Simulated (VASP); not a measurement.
# CuO (C2/c) in VASP: single point with PBE

Aim: the single point of CuO with PBE.

Everything below comes from runs of VASP 6.6.1. Logs are shortened: lines on timing, memory, paths and dates and some standing lists are left out, and cuts for length are marked.

### 1 The cell of the first run

It takes space group C2/c (No. 15, monoclinic). Conventional cell: a = 4.684 Å, b = 3.423 Å, c = 5.129 Å, α = 90.00°, β = 99.54°, γ = 90.00°. Cu (site symmetry -1) has 4 O at 1.95 to 1.96 Å within 2.6 Å. O (site symmetry 2) has 6 Cu at 1.95 to 2.78 Å and 6 O at 2.62 to 2.90 Å within 3.0 Å.

### 2 Single point, PBE

INCAR reads:

```
ALGO = Normal ; EDIFF = 1E-6
ENCUT = 820 ; GGA = PE
GGA_COMPAT = F ; ISIF = 2
ISMEAR = -1 ; LASPH = T
LCHARG = F ; LREAL = F
LWAVE = F ; NBANDS = 33
NELM = 120 ; PREC = Accurate
SIGMA = 0.1
```

KPOINTS reads:

```
k-points
0
Gamma
  9 9 5
```

POSCAR reads:

```
CuO
1.0
    2.3418500000     -1.7113000000      0.0000000000
    2.3418500000      1.7113000000      0.0000000000
   -0.8500270000      0.0000000000      5.0578690000
Cu O
2 2
Direct
    0.0000000000      0.5000000000      0.0000000000
    0.5000000000      0.0000000000      0.5000000000
    0.5816000000      0.4184000000      0.2500000000
    0.4184000000      0.5816000000      0.7500000000
```

Potentials or basis: VASP PAW PBE potentials, release 64 (Cu_sv_GW, O).

Command:

```sh
cat potpaw_PBE.64/Cu_sv_GW/POTCAR potpaw_PBE.64/O/POTCAR > POTCAR
mpirun -np 1 vasp_std > vasp.out
```

OUTCAR:

```text
EDIFF = 1E-6
   ENCUT = 820
   GGA = PE
   ISIF = 2
   ISMEAR = -1
   LASPH = T
   LREAL = F
   NELM = 120
   PREC = Accurate

 ion  position               nearest neighbor table
   1  0.000  0.500  0.000-   3 1.95   4 1.95   4 1.96   3 1.96
   2  0.500  0.000  0.500-   4 1.95   3 1.95   4 1.96   3 1.96
   3  0.582  0.418  0.250-   2 1.95   1 1.95   2 1.96   1 1.96
   4  0.418  0.582  0.750-   1 1.95   2 1.95   2 1.96   1 1.96

  LATTYP: Found a base centered monoclinic cell.
 ALAT       =     4.6837000000
 B/A-ratio  =     0.7307470589
 C/A-ratio  =     1.0950316075
 COS(beta)  =    -0.1657360545

  Lattice vectors:

 A1 = (   2.3418500000,  -1.7113000000,   0.0000000000)
 A2 = (   2.3418500000,   1.7113000000,   0.0000000000)
 A3 = (  -0.8500270000,   0.0000000000,   5.0578690000)

Analysis of symmetry for initial positions (statically):
=====================================================================
 Subroutine PRICEL returns:
 Original cell was already a primitive cell.

 Routine SETGRP: Setting up the symmetry group for a
 base centered monoclinic supercell.

 Subroutine GETGRP returns: Found  4 space group operations
 (whereof  2 operations were pure point group operations)
 out of a pool of  4 trial point group operations.

The static configuration has the point symmetry S_2 .
 The point group associated with its full space group is C_2h.

Analysis of symmetry for dynamics (positions and initial velocities):
=====================================================================
 Subroutine PRICEL returns:
 Original cell was already a primitive cell.

 Routine SETGRP: Setting up the symmetry group for a
 base centered monoclinic supercell.

 Subroutine GETGRP returns: Found  4 space group operations
 (whereof  2 operations were pure point group operations)
 out of a pool of  4 trial point group operations.

The dynamic configuration has the point symmetry S_2 .
 The point group associated with its full space group is C_2h.

 Subroutine INISYM returns: Found  4 space group operations
 (whereof  2 operations are pure point group operations),
 and found     1 'primitive' translations

----------------------------------------------------------------------------------------

                                     Primitive cell

  volume of cell :      40.5399

  direct lattice vectors                    reciprocal lattice vectors
     2.341850000 -1.711300000  0.000000000     0.213506416 -0.292175539  0.035881953
     2.341850000  1.711300000  0.000000000     0.213506416  0.292175539  0.035881953
    -0.850027000  0.000000000  5.057869000     0.000000000  0.000000000  0.197711724

  length of vectors
     2.900484289  2.900484289  5.128799540     0.363646875  0.363646875  0.197711724

  position of ions in fractional coordinates (direct lattice)
     1.000000000  0.500000000  0.000000000
     0.500000000  1.000000000  0.500000000
     0.581600000  0.418400000  0.250000000
     0.418400000  0.581600000  0.750000000

  ion indices of the primitive-cell ions
   primitive index   ion index
                 1           1
                 2           2
                 3           3
                 4           4

----------------------------------------------------------------------------------------

 KPOINTS: k-points

Automatic generation of k-mesh.
 Grid dimensions read from file:
 generate k-points for:    9    9    5

 Generating k-lattice:

  Cartesian coordinates                     Fractional coordinates (reciprocal lattice)
     0.023722935 -0.032463949  0.003986884     0.111111111  0.000000000  0.000000000
     0.023722935  0.032463949  0.003986884     0.000000000  0.111111111  0.000000000
     0.000000000  0.000000000  0.039542345     0.000000000  0.000000000  0.200000000

  Length of vectors
     0.040405208  0.040405208  0.039542345

  Shift w.r.t. Gamma in fractional coordinates (k-lattice)
     0.000000000  0.000000000  0.000000000

 Subroutine IBZKPT returns following result:
 ===========================================

 Found    115 irreducible k-points:

 Following reciprocal coordinates:
            Coordinates               Weight
  0.000000  0.000000  0.000000      1.000000
  0.111111 -0.000000  0.000000      4.000000
  0.222222  0.000000  0.000000      4.000000
  0.333333  0.000000  0.000000      4.000000
  0.444444  0.000000  0.000000      4.000000
  0.111111  0.111111  0.000000      2.000000
[... 16 lines left out ...]
 -0.333333  0.333333  0.000000      2.000000
  0.444444  0.444444  0.000000      2.000000
 [... further k-points ...]
   k-points           NKPTS =    115   k-points in BZ     NKDIM =    115   number of bands    NBANDS=     33
   number of dos      NEDOS =    301   number of ions     NIONS =      4
   total plane-waves  NPLWV =  37632
   dimension x,y,z NGX =    28 NGY =   28 NGZ =   48
   dimension x,y,z NGXF=    56 NGYF=   56 NGZF=   96
   ions per type =               2   2
   NGX,Y,Z   is equivalent  to a cutoff of  16.05, 16.05, 15.56 a.u.
   NGXF,Y,Z  is equivalent  to a cutoff of  32.10, 32.10, 31.12 a.u.
 SYSTEM =  unknown system
   PREC   = accura    normal or accurate (medium, high low for compatibility)
   ISTART =      0    job   : 0-new  1-cont  2-samecut
   ICHARG =      2    charge: 1-file 2-atom 10-const
   ISPIN  =      1    spin polarized calculation?
   LNONCOLLINEAR =      F non collinear calculations
   LSORBIT =      F    spin-orbit coupling
   LASPH  =      T    aspherical Exc in radial PAW
   ENCUT  =  820.0 eV  60.27 Ry    7.76 a.u.   6.77  6.77 11.98*2*pi/ulx,y,z
   NELM   =    120;   NELMIN=  2; NELMDL= -5     # of ELM steps
   EDIFF  = 0.1E-05   stopping-criterion for ELM
   LREAL  =      F    real-space projection
   EDIFFG = 0.1E-04   stopping-criterion for IOM
   NSW    =      0    number of steps for IOM
   IBRION =     -1    ionic relax: 0-MD 1-quasi-New 2-CG
   NFREE  =      0    steps in history (QN), initial steepest desc. (CG)
   ISIF   =      2    stress and relaxation
   ISYM   =      2    0-nonsym 1-usesym 2-fastsym
   POTIM  = 0.5000    time-step for ionic-motion
   TEBEG  =    0.0;   TEEND  =   0.0 temperature during run
   PSTRESS=    0.0 pullay stress
   NELECT =      50.0000    total number of electrons
   NUPDOWN=      -1.0000    fix difference up-down
   EMIN   =  10.00;   EMAX   =-10.00  energy-range for DOS
   EFERMI =   0.00;   METHOD = LEGACY
   ISMEAR =    -1;   SIGMA  =   0.10  broadening in eV -4-tet -1-fermi 0-gaus
   EFERMI_NEDOS =   21; number of points for ismear=-14 and -15
   IALGO  =     38    algorithm
   IMIX   =      4    mixing-type and parameters
     AMIX     =   0.40;   BMIX     =  1.00
     AMIX_MAG =   1.60;   BMIX_MAG =  1.00
  volume/ion in A,a.u.               =      10.13        68.39
  Fermi-wavevector in a.u.,A,eV,Ry     =   1.755647  3.317692 41.937195  3.082297
  Thomas-Fermi vector in A             =   2.825352
   LORBIT       =      0    0 simple, 1 ext, 2 COOP (PROOUT), +10 PAW based schemes
   GGA     = PE    functional components
   LHFCALC =     F    Hartree Fock is set to
   AEXX    =    0.0000 exact exchange contribution
   IVDW    =     0    specifies the selected vdW correction
   LEPSILON=     F    determine dielectric tensor
   LRPA    =     F    only Hartree local field effects (RPA)
 non-spin polarized calculation
  energy-cutoff  :      820.00
  volume of cell :       40.54
 maximum number of plane-waves:      2176
   NGX = 13   NGY = 13   NGZ = 23

 number of electron      49.9999994 magnetization

 Free energy of the ion-electron system (eV)
  ---------------------------------------------------
  ext. energy  EPLUGINS =         0.00000000
  ---------------------------------------------------
  free energy    TOTEN  =       -19.72698335 eV

  energy without entropy =      -19.65386360  energy(sigma->0) =      -19.69042347

 E-fermi :   5.7586     XC(G=0): -12.2859

 val. band max:        5.7510890230   @ k =   0.4444   0.0000   0.0000
 cond. band min:       5.7703238719   @ k =  -0.4444   0.4444   0.4000
 fundamental gap:      0.0192348490
 Fermi energy:         5.7585862887

 k-point     1 :       0.0000    0.0000    0.0000
  band No.  band energies     occupation
      1    -106.8580      2.00000
      2    -106.8574      2.00000
      3     -64.3866      2.00000
      4     -64.3865      2.00000
      5     -64.3557      2.00000
      6     -64.3470      2.00000
[... 25 lines left out ...]
     32      22.1048      0.00000
     33      22.6989      0.00000

 k-point     2 :       0.1111   -0.0000    0.0000
  band No.  band energies     occupation
      1    -106.8580      2.00000
      2    -106.8574      2.00000
      3     -64.3880      2.00000
      4     -64.3866      2.00000
      5     -64.3555      2.00000
      6     -64.3473      2.00000
[... 25 lines left out ...]
     32      21.5309      0.00000
     33      22.6201      0.00000

 k-point     3 :       0.2222    0.0000    0.0000
  band No.  band energies     occupation
      1    -106.8578      2.00000
      2    -106.8572      2.00000
      3     -64.3919      2.00000
      4     -64.3867      2.00000
      5     -64.3547      2.00000
      6     -64.3481      2.00000
[... 25 lines left out ...]
     32      20.5173      0.00000
     33      22.3882      0.00000

 k-point     4 :       0.3333    0.0000    0.0000
  band No.  band energies     occupation
      1    -106.8574      2.00000
      2    -106.8572      2.00000
      3     -64.3963      2.00000
      4     -64.3869      2.00000
      5     -64.3537      2.00000
      6     -64.3491      2.00000
[... 673 lines left out ...]
     32      18.7923      0.00000
     33      19.3680      0.00000

 k-point    23 :      -0.3333    0.3333    0.0000
  band No.  band energies     occupation
      1    -106.8568      2.00000
      2    -106.8567      2.00000
      3     -64.3976      2.00000
      4     -64.3947      2.00000
      5     -64.3525      2.00000
      6     -64.3499      2.00000
[... 25 lines left out ...]
     32      19.0475      0.00000
     33      19.1272      0.00000

 k-point    24 :       0.4444    0.4444    0.0000
  band No.  band energies     occupation
      1    -106.8565      2.00000
      2    -106.8564      2.00000
      3     -64.4007      2.00000
      4     -64.3969      2.00000
      5     -64.3543      2.00000
      6     -64.3479      2.00000
[... 25 lines left out ...]
     32      18.4608      0.00000
     33      19.7572      0.00000

 [... further k-points ...]

------------------------ aborting loop because EDIFF is reached ----------------------------------------

  FORCE on cell =-STRESS in cart. coord.  units (eV):
  Direction    XX          YY          ZZ          XY          YZ          ZX
  --------------------------------------------------------------------------------------
  -------------------------------------------------------------------------------------
  Total        1.1623102      1.5313831      1.0285476      0.0000000      0.0000000     -0.2522738
  in kB       45.9356484     60.5217726     40.6492160      0.0000000      0.0000000     -9.9701109
  external PRESSURE =      49.0355457 kB  Pullay stress =       0.0000000 kB

 VOLUME and BASIS-vectors are now :
 -----------------------------------------------------------------------------
  energy-cutoff  :      820.00
  volume of cell :       40.54
      direct lattice vectors                 reciprocal lattice vectors
     2.341850000 -1.711300000  0.000000000     0.213506416 -0.292175539  0.035881953
     2.341850000  1.711300000  0.000000000     0.213506416  0.292175539  0.035881953
    -0.850027000  0.000000000  5.057869000     0.000000000  0.000000000  0.197711724

 POSITION                                       TOTAL-FORCE (eV/Angst)
 -----------------------------------------------------------------------------------
      1.17092      0.85565      0.00000        -0.000000      0.000000      0.000000
      0.74591     -0.85565      2.52893        -0.000000      0.000000      0.000000
      2.12934     -0.27928      1.26447        -0.000000      0.252527     -0.000000
      1.70433      0.27928      3.79340         0.000000     -0.252527      0.000000
 -----------------------------------------------------------------------------------
    total drift:                                0.000000      0.000000      0.000000

  FREE ENERGIE OF THE ION-ELECTRON SYSTEM (eV)
  ---------------------------------------------------
  free  energy   TOTEN  =       -19.7269833544 eV

  energy  without entropy=      -19.6538635951  energy(sigma->0) =      -19.69042347
```

It took 6 min on 1 thread of AMD EPYC 7R13 (Zen 3), shared host; peak memory 0.37 GiB.

Results:

```yaml
Free_energy: -19.7270 eV
Pressure: 4.9 GPa
Largest_force: 0.253 eV/Å
Band_gap_on_the_k_mesh: zero (bands 25 and 26 overlap by 0.55 eV)
```

Forces on the atoms (eV/Å):
```
Cu   0.000  0.000  0.000
Cu   0.000  0.000  0.000
O    0.000  0.253  0.000
O    0.000 -0.253  0.000
```

Levels at points of the mesh, in eV from the Fermi level:
```
           k point  band 23  band 24  band 25  band 26  band 27  band 28
(0.00, 0.00, 0.00)    -2.17    -1.67     0.20     0.94     1.68     5.98
```

Caveat: the cell stands under pressure; semilocal functionals often make such compounds metallic where correlation or magnetic order opens a gap, which also shifts bond lengths.
